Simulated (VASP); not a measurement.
# ZrSi2 (Cmcm) in VASP: notebook

The runs below take ZrSi2 through single point, with PBE.

Everything below comes from runs of VASP 6.6.1. Logs are shortened: lines on timing, memory, paths and dates and some standing lists are left out, and cuts for length are marked.

### 1 The cell of the first run

Symmetry: Cmcm, No. 63, orthorhombic system. The conventional cell has a = 3.697 Å, b = 14.798 Å, c = 3.686 Å, α = 90.00°, β = 90.00°, γ = 90.00°. Within 3.7 Å of Zr (site symmetry m2m) lie 10 Si at 2.72 to 2.98 Å and 6 Zr at 3.62 to 3.70 Å. Si (site symmetry m2m) has 2 Si at 2.42 Å and 6 Zr at 2.72 to 2.98 Å within 3.2 Å. Within 3.5 Å of Si (site symmetry m2m) lie 8 Si at 2.61 to 3.45 Å and 4 Zr at 2.82 to 2.83 Å.

The cell was generated, and may not be a known phase.

### 2 Single point, PBE

INCAR

```
ALGO = Normal
EDIFF = 1E-6
ENCUT = 520
GGA = PE
ISIF = 2
ISMEAR = 0
LASPH = True
LCHARG = False
LREAL = False
LWAVE = False
NBANDS = 29
NELM = 80
PREC = Accurate
SIGMA = 0.1
```

KPOINTS

```
k-points
0
Gamma
  8 8 8
```

POSCAR

```
ZrSi2
1.0
    1.8485179377     -7.3992336111      0.0000000000
    1.8485179377      7.3992336111      0.0000000000
    0.0000000000      0.0000000000      3.6855247972
Zr Si
2 4
Direct
    0.6053520465      0.3946479535      0.2500000000
    0.3946479535      0.6053520465      0.7500000000
    0.9469984431      0.0530015569      0.2500000000
    0.0530015569      0.9469984431      0.7500000000
    0.2499835821      0.7500164179      0.2500000000
    0.7500164179      0.2499835821      0.7500000000
```

Potentials or basis: VASP PAW PBE potentials, release 64 (Zr_sv, Si).

Launch:

```console
$ cat potpaw_PBE.64/Zr_sv/POTCAR potpaw_PBE.64/Si/POTCAR > POTCAR
$ mpirun -np 1 vasp_std > vasp.out
```

OUTCAR:

```text
EDIFF = 1E-6
   ENCUT = 520
   GGA = PE
   ISIF = 2
   ISMEAR = 0
   LASPH = True
   LREAL = False
   NELM = 80
   PREC = Accurate

 ion  position               nearest neighbor table
   1  0.605  0.395  0.250-   4 2.72   4 2.72   4 2.72   4 2.72   6 2.82   6 2.82   5 2.83   5 2.83
                             3 2.98   3 2.98   2 3.62   2 3.62
   2  0.395  0.605  0.750-   3 2.72   3 2.72   3 2.72   3 2.72   5 2.82   5 2.82   6 2.83   6 2.83
                             4 2.98   4 2.98   1 3.62   1 3.62
   3  0.947  0.053  0.250-   4 2.42   4 2.42   2 2.72   2 2.72   2 2.72   2 2.72   1 2.98   1 2.98

   4  0.053  0.947  0.750-   3 2.42   3 2.42   1 2.72   1 2.72   1 2.72   1 2.72   2 2.98   2 2.98

   5  0.250  0.750  0.250-   6 2.61   6 2.61   6 2.61   6 2.61   2 2.82   2 2.82   1 2.83   1 2.83

   6  0.750  0.250  0.750-   5 2.61   5 2.61   5 2.61   5 2.61   1 2.82   1 2.82   2 2.83   2 2.83

  LATTYP: Found a base centered orthorhombic cell.
 ALAT       =     3.6970358754
 B/A-ratio  =     4.0027924318
 C/A-ratio  =     0.9968864034

  Lattice vectors:

 A1 = (   1.8485179377,  -7.3992336111,   0.0000000000)
 A2 = (   1.8485179377,   7.3992336111,   0.0000000000)
 A3 = (   0.0000000000,   0.0000000000,   3.6855247972)

Analysis of symmetry for initial positions (statically):
=====================================================================
 Subroutine PRICEL returns:
 Original cell was already a primitive cell.

 Routine SETGRP: Setting up the symmetry group for a
 base centered orthorhombic supercell.

 Subroutine GETGRP returns: Found  8 space group operations
 (whereof  4 operations were pure point group operations)
 out of a pool of  8 trial point group operations.

The static configuration has the point symmetry C_2h.
 The point group associated with its full space group is D_2h.

Analysis of symmetry for dynamics (positions and initial velocities):
=====================================================================
 Subroutine PRICEL returns:
 Original cell was already a primitive cell.

 Routine SETGRP: Setting up the symmetry group for a
 base centered orthorhombic supercell.

 Subroutine GETGRP returns: Found  8 space group operations
 (whereof  4 operations were pure point group operations)
 out of a pool of  8 trial point group operations.

The dynamic configuration has the point symmetry C_2h.
 The point group associated with its full space group is D_2h.

 Subroutine INISYM returns: Found  8 space group operations
 (whereof  4 operations are pure point group operations),
 and found     1 'primitive' translations

----------------------------------------------------------------------------------------

                                     Primitive cell

  volume of cell :     100.8184

  direct lattice vectors                    reciprocal lattice vectors
     1.848517938 -7.399233611  0.000000000     0.270486961 -0.067574566  0.000000000
     1.848517938  7.399233611  0.000000000     0.270486961  0.067574566  0.000000000
     0.000000000  0.000000000  3.685524797     0.000000000  0.000000000  0.271331779

  length of vectors
     7.626642551  7.626642551  3.685524797     0.278800140  0.278800140  0.271331779

  position of ions in fractional coordinates (direct lattice)
     0.605352047  0.394647953  0.250000000
     0.394647953  0.605352047  0.750000000
     0.946998443  0.053001557  0.250000000
     0.053001557  0.946998443  0.750000000
     0.249983582  0.750016418  0.250000000
     0.750016418  0.249983582  0.750000000

  ion indices of the primitive-cell ions
   primitive index   ion index
                 1           1
                 2           2
                 3           3
                 4           4
                 5           5
                 6           6

----------------------------------------------------------------------------------------

 KPOINTS: k-points

Automatic generation of k-mesh.
 Grid dimensions read from file:
 generate k-points for:    8    8    8

 Generating k-lattice:

  Cartesian coordinates                     Fractional coordinates (reciprocal lattice)
     0.033810870 -0.008446821  0.000000000     0.125000000  0.000000000  0.000000000
     0.033810870  0.008446821  0.000000000     0.000000000  0.125000000  0.000000000
     0.000000000  0.000000000  0.033916472     0.000000000  0.000000000  0.125000000

  Length of vectors
     0.034850018  0.034850018  0.033916472

  Shift w.r.t. Gamma in fractional coordinates (k-lattice)
     0.000000000  0.000000000  0.000000000

 Subroutine IBZKPT returns following result:
 ===========================================

 Found    105 irreducible k-points:

 Following reciprocal coordinates:
            Coordinates               Weight
  0.000000  0.000000  0.000000      1.000000
  0.125000  0.000000  0.000000      4.000000
  0.250000  0.000000  0.000000      4.000000
  0.375000  0.000000  0.000000      4.000000
  0.500000  0.000000  0.000000      2.000000
  0.125000  0.125000  0.000000      2.000000
[... 16 lines left out ...]
  0.125000  0.000000  0.125000      8.000000
  0.250000  0.000000  0.125000      8.000000
 [... further k-points ...]
   k-points           NKPTS =    105   k-points in BZ     NKDIM =    105   number of bands    NBANDS=     29
   number of dos      NEDOS =    301   number of ions     NIONS =      6
   total plane-waves  NPLWV = 100800
   dimension x,y,z NGX =    60 NGY =   60 NGZ =   28
   dimension x,y,z NGXF=   120 NGYF=  120 NGZF=   56
   ions per type =               2   4
   NGX,Y,Z   is equivalent  to a cutoff of  13.08, 13.08, 12.63 a.u.
   NGXF,Y,Z  is equivalent  to a cutoff of  26.16, 26.16, 25.26 a.u.
 SYSTEM =  unknown system
   PREC   = accura    normal or accurate (medium, high low for compatibility)
   ISTART =      0    job   : 0-new  1-cont  2-samecut
   ICHARG =      2    charge: 1-file 2-atom 10-const
   ISPIN  =      1    spin polarized calculation?
   LNONCOLLINEAR =      F non collinear calculations
   LSORBIT =      F    spin-orbit coupling
   LASPH  =      T    aspherical Exc in radial PAW
   ENCUT  =  520.0 eV  38.22 Ry    6.18 a.u.  14.18 14.18  6.85*2*pi/ulx,y,z
   NELM   =     80;   NELMIN=  2; NELMDL= -5     # of ELM steps
   EDIFF  = 0.1E-05   stopping-criterion for ELM
   LREAL  =      F    real-space projection
   EDIFFG = 0.1E-04   stopping-criterion for IOM
   NSW    =      0    number of steps for IOM
   IBRION =     -1    ionic relax: 0-MD 1-quasi-New 2-CG
   NFREE  =      0    steps in history (QN), initial steepest desc. (CG)
   ISIF   =      2    stress and relaxation
   ISYM   =      2    0-nonsym 1-usesym 2-fastsym
   POTIM  = 0.5000    time-step for ionic-motion
   TEBEG  =    0.0;   TEEND  =   0.0 temperature during run
   PSTRESS=    0.0 pullay stress
   NELECT =      40.0000    total number of electrons
   NUPDOWN=      -1.0000    fix difference up-down
   EMIN   =  10.00;   EMAX   =-10.00  energy-range for DOS
   EFERMI =   0.00;   METHOD = LEGACY
   ISMEAR =     0;   SIGMA  =   0.10  broadening in eV -4-tet -1-fermi 0-gaus
   EFERMI_NEDOS =   21; number of points for ismear=-14 and -15
   IALGO  =     38    algorithm
   IMIX   =      4    mixing-type and parameters
     AMIX     =   0.40;   BMIX     =  1.00
     AMIX_MAG =   1.60;   BMIX_MAG =  1.00
  volume/ion in A,a.u.               =      16.80       113.39
  Fermi-wavevector in a.u.,A,eV,Ry     =   1.202952  2.273249 19.688898  1.447093
  Thomas-Fermi vector in A             =   2.338719
   LORBIT       =      0    0 simple, 1 ext, 2 COOP (PROOUT), +10 PAW based schemes
   GGA     = PE    functional components
   LHFCALC =     F    Hartree Fock is set to
   AEXX    =    0.0000 exact exchange contribution
   IVDW    =     0    specifies the selected vdW correction
   LEPSILON=     F    determine dielectric tensor
   LRPA    =     F    only Hartree local field effects (RPA)
 non-spin polarized calculation
 Gauss-broadening in eV      SIGMA  =   0.10
  energy-cutoff  :      520.00
  volume of cell :      100.82
 maximum number of plane-waves:      2733
 NGX is ok and might be reduce to    60

 number of electron      40.0000000 magnetization

 Free energy of the ion-electron system (eV)
  ---------------------------------------------------
  ext. energy  EPLUGINS =         0.00000000
  ---------------------------------------------------
  free energy    TOTEN  =       -42.71492735 eV

  energy without entropy =      -42.70745351  energy(sigma->0) =      -42.71119043

 E-fermi :  10.0131     XC(G=0): -11.2503

 val. band max:       10.0012154830   @ k =   0.0000   0.0000   0.2500
 cond. band min:      10.0187683897   @ k =   0.1250   0.0000   0.1250
 fundamental gap:      0.0175529067
 Fermi energy:        10.0130839419

 k-point     1 :       0.0000    0.0000    0.0000
  band No.  band energies     occupation
      1     -38.8098      2.00000
      2     -38.7980      2.00000
      3     -17.0386      2.00000
      4     -16.8997      2.00000
      5     -16.8792      2.00000
      6     -16.8784      2.00000
[... 21 lines left out ...]
     28      12.8408      0.00000
     29      13.9620      0.00000

 k-point     2 :       0.1250    0.0000    0.0000
  band No.  band energies     occupation
      1     -38.8084      2.00000
      2     -38.7967      2.00000
      3     -17.0332      2.00000
      4     -16.9277      2.00000
      5     -16.9036      2.00000
      6     -16.8775      2.00000
[... 21 lines left out ...]
     28      13.1137      0.00000
     29      13.8265      0.00000

 k-point     3 :       0.2500    0.0000    0.0000
  band No.  band energies     occupation
      1     -38.8050      2.00000
      2     -38.7935      2.00000
      3     -17.0208      2.00000
      4     -16.9936      2.00000
      5     -16.9639      2.00000
      6     -16.8733      2.00000
[... 21 lines left out ...]
     28      13.6524      0.00000
     29      14.0727      0.00000

 k-point     4 :       0.3750    0.0000    0.0000
  band No.  band energies     occupation
      1     -38.8016      2.00000
      2     -38.7904      2.00000
      3     -17.0613      2.00000
      4     -17.0239      2.00000
      5     -17.0048      2.00000
      6     -16.8693      2.00000
[... 21 lines left out ...]
     28      13.3101      0.00000
     29      14.1226      0.00000

 k-point     5 :       0.5000    0.0000    0.0000
  band No.  band energies     occupation
      1     -38.8002      2.00000
      2     -38.7891      2.00000
      3     -17.0880      2.00000
      4     -17.0481      2.00000
      5     -16.9996      2.00000
      6     -16.8676      2.00000
[... 21 lines left out ...]
     28      13.3817      0.00000
     29      13.4489      0.00000
[... 510 lines left out ...]
     28      13.1737      0.00000
     29      13.7640      0.00000

 k-point    22 :       0.0000    0.0000    0.1250
  band No.  band energies     occupation
      1     -38.8080      2.00000
      2     -38.7971      2.00000
      3     -17.0312      2.00000
      4     -16.8963      2.00000
      5     -16.8950      2.00000
      6     -16.8767      2.00000
[... 21 lines left out ...]
     28      13.2163      0.00000
     29      13.9227      0.00000

 k-point    23 :       0.1250    0.0000    0.1250
  band No.  band energies     occupation
      1     -38.8066      2.00000
      2     -38.7958      2.00000
      3     -17.0260      2.00000
      4     -16.9240      2.00000
      5     -16.9017      2.00000
      6     -16.8928      2.00000
[... 21 lines left out ...]
     28      13.3337      0.00000
     29      13.5027      0.00000

 k-point    24 :       0.2500    0.0000    0.1250
  band No.  band energies     occupation
      1     -38.8033      2.00000
      2     -38.7926      2.00000
      3     -17.0141      2.00000
      4     -16.9889      2.00000
      5     -16.9616      2.00000
      6     -16.8877      2.00000
[... 21 lines left out ...]
     28      13.5159      0.00000
     29      14.0137      0.00000

 [... further k-points ...]
[... 5 lines left out ...]
  --------------------------------------------------------------------------------------
  -------------------------------------------------------------------------------------
  Total        0.0108861      0.0186775      0.0116882      0.0000000     -0.0000000      0.0000000
  in kB        0.1729994      0.2968171      0.1857456      0.0000000     -0.0000000      0.0000000
  external PRESSURE =       0.2185207 kB  Pullay stress =       0.0000000 kB

 VOLUME and BASIS-vectors are now :
 -----------------------------------------------------------------------------
  energy-cutoff  :      520.00
  volume of cell :      100.82
      direct lattice vectors                 reciprocal lattice vectors
     1.848517938 -7.399233611  0.000000000     0.270486961 -0.067574566  0.000000000
     1.848517938  7.399233611  0.000000000     0.270486961  0.067574566  0.000000000
     0.000000000  0.000000000  3.685524797     0.000000000  0.000000000  0.271331779

 POSITION                                       TOTAL-FORCE (eV/Angst)
 -----------------------------------------------------------------------------------
      1.84852     -1.55905      0.92138         0.000000     -0.002620      0.000000
      1.84852      1.55905      2.76414         0.000000      0.002620      0.000000
      1.84852     -6.61489      0.92138         0.000000     -0.009797     -0.000000
      1.84852      6.61489      2.76414         0.000000      0.009797      0.000000
      1.84852      3.69986      0.92138         0.000000      0.000102      0.000000
      1.84852     -3.69986      2.76414         0.000000     -0.000102     -0.000000
 -----------------------------------------------------------------------------------
    total drift:                               -0.000000     -0.000000     -0.000000

  FREE ENERGIE OF THE ION-ELECTRON SYSTEM (eV)
  ---------------------------------------------------
  free  energy   TOTEN  =       -42.7149273507 eV

  energy  without entropy=      -42.7074535108  energy(sigma->0) =      -42.71119043
```

Run time: 7.2 min. Hardware: 1 thread of AMD EPYC 7R13 (Zen 3), shared host; peak memory 0.43 GiB.

Results:

```yaml
Free_energy: -42.7149 eV
Pressure: 0.0 GPa
Largest_force: 0.010 eV/Å
Band_gap_on_the_k_mesh: zero (bands 20 and 21 overlap by 0.81 eV)
```

Forces on the atoms (eV/Å):
```
Zr   0.000 -0.003  0.000
Zr   0.000  0.003  0.000
Si   0.000 -0.010  0.000
Si   0.000  0.010  0.000
Si   0.000  0.000  0.000
Si   0.000  0.000  0.000
```

Levels at points of the mesh, in eV from the Fermi level:
```tsv
k point	band 18	band 19	band 20	band 21	band 22	band 23
(0.00, 0.00, 0.00)	-2.39	-2.36	-0.12	1.09	1.35	1.36
(0.50, 0.00, 0.00)	-1.53	-0.89	-0.49	-0.48	0.86	0.86
(0.50, 0.50, 0.00)	-1.89	-1.51	0.28	1.00	1.12	1.45
(0.00, 0.00, 0.50)	-1.92	-0.08	-0.08	0.06	0.06	1.54
(0.50, 0.00, 0.50)	-3.28	-2.16	-2.16	2.09	2.09	3.07
(0.50, 0.50, 0.50)	-2.19	-0.90	-0.90	0.02	0.02	2.25
```

### 3 Single point, PBE

INCAR

```
PREC = Accurate
ENCUT = 520
EDIFF = 1E-6
ISMEAR = 0
SIGMA = 0.1
LREAL = F
LASPH = T
NELM = 100
ALGO = Normal
ISIF = 2
LWAVE = F
LCHARG = T
GGA = PE
LELF = T
LVHAR = T
NBANDS = 29
```

KPOINTS

```
regular mesh
0
Gamma
  8 8 8
```

POSCAR

```
ZrSi2
1.0
    1.8484447837     -7.3987992336      0.0000000000
    1.8484447837      7.3987992336      0.0000000000
    0.0000000000      0.0000000000      3.6856167151
Zr Si
2 4
Direct
    0.8946621656      0.1053378344      0.2500000000
    0.1053378344      0.8946621656      0.7500000000
    0.5530041851      0.4469958149      0.2500000000
    0.4469958149      0.5530041851      0.7500000000
    0.2500035528      0.7499964472      0.2500000000
    0.7499964472      0.2500035528      0.7500000000
```

Potentials or basis: VASP PAW PBE potentials, release 64 (Zr_sv, Si).

Launch:

```console
$ cat potpaw_PBE.64/Zr_sv/POTCAR potpaw_PBE.64/Si/POTCAR > POTCAR
$ mpirun -np 1 vasp_std > vasp.out
```

Run time: 7.5 min. Hardware: 1 thread of AMD EPYC 7R13 (Zen 3), shared host; peak memory 0.43 GiB.

It converged, with:

| Property | Result |
| --- | --- |
| Free energy | -42.7149 eV |
| Pressure | 0.0 GPa |
| Largest force | 0.010 eV/Å |
| Band gap on the k mesh | zero (bands 20 and 21 overlap by 0.81 eV) |

Forces in eV/Å, atoms in the order of the input:
```
Zr   0.000  0.005  0.000
Zr   0.000 -0.005  0.000
Si   0.000  0.010  0.000
Si   0.000 -0.010  0.000
Si   0.000 -0.001  0.000
Si   0.000  0.001  0.000
```

Levels at points of the mesh, in eV from the Fermi level:
| k point | band 18 | band 19 | band 20 | band 21 | band 22 | band 23 |
| --- | --- | --- | --- | --- | --- | --- |
| (0.00, 0.00, 0.00) | -2.39 | -2.37 | -0.12 | 1.09 | 1.35 | 1.36 |
| (0.50, 0.00, 0.00) | -1.53 | -0.89 | -0.49 | -0.48 | 0.86 | 0.86 |
| (0.50, 0.50, 0.00) | -1.89 | -1.52 | 0.28 | 1.00 | 1.12 | 1.45 |
| (0.00, 0.00, 0.50) | -1.92 | -0.08 | -0.08 | 0.06 | 0.06 | 1.54 |
| (0.50, 0.00, 0.50) | -3.28 | -2.16 | -2.16 | 2.09 | 2.09 | 3.07 |
| (0.50, 0.50, 0.50) | -2.19 | -0.90 | -0.90 | 0.03 | 0.03 | 2.25 |
